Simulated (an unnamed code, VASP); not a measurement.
NaH: VASP beside the unnamed code

```
CELL_PARAMETERS angstrom
0.00000 2.59692 2.59692
2.59692 0.00000 2.59692
2.59692 2.59692 0.00000
ATOMIC_POSITIONS crystal
Na 0.00000 0.00000 0.00000
H 0.25000 0.25000 0.25000
```

Alike in both runs: task single point; functional r2SCAN; dispersion rVV10; k mesh 6 × 6 × 6; no spin polarisation.

|  | VASP | unnamed code |
| --- | --- | --- |
| version | VASP 6.6.1 | unnamed code |
| potentials or method | VASP PAW PBE potentials, release 64 (Na_pv, H) | plane waves |
| plane-wave cutoff (eV) | 550 | 500 |
| occupations | gaussian, width 0.01 eV | fixed |
| valence electrons in the cell | 8 | 10 |

|  | VASP | unnamed code | unnamed code less VASP |
| --- | --- | --- | --- |
| gap on the k mesh at the Fermi level (eV) | 4.00 | 4.00 | +0.001 |
| pressure (GPa) | -0.3 | -0.2 | +0.15 |

VASP's potentials were made for PBE, not for r2SCAN. VASP's potentials hold 8 valence electrons a cell and the unnamed code's 10, so a difference there can come from the potentials and not from the codes.

Time and hardware:

|  | VASP | unnamed code |
| --- | --- | --- |
| wall time | not given | 2.1 s |
| run on | 1 core | 4 threads |
| processor | Intel Xeon 8259CL | Arm Neoverse N1 |
| launch command | `mpirun -np 1 vasp_std > vasp.out` | `dft run input.yaml --threads 4 --pin off --max-ram 3686MiB --backend cpu --events-out ev --progress --plain --runs-dir out` |

Each time is that of a single run on a shared host, so it is rough. A time includes anything else that the run computed. The unnamed code was a development build. These times show the scale of the cost.
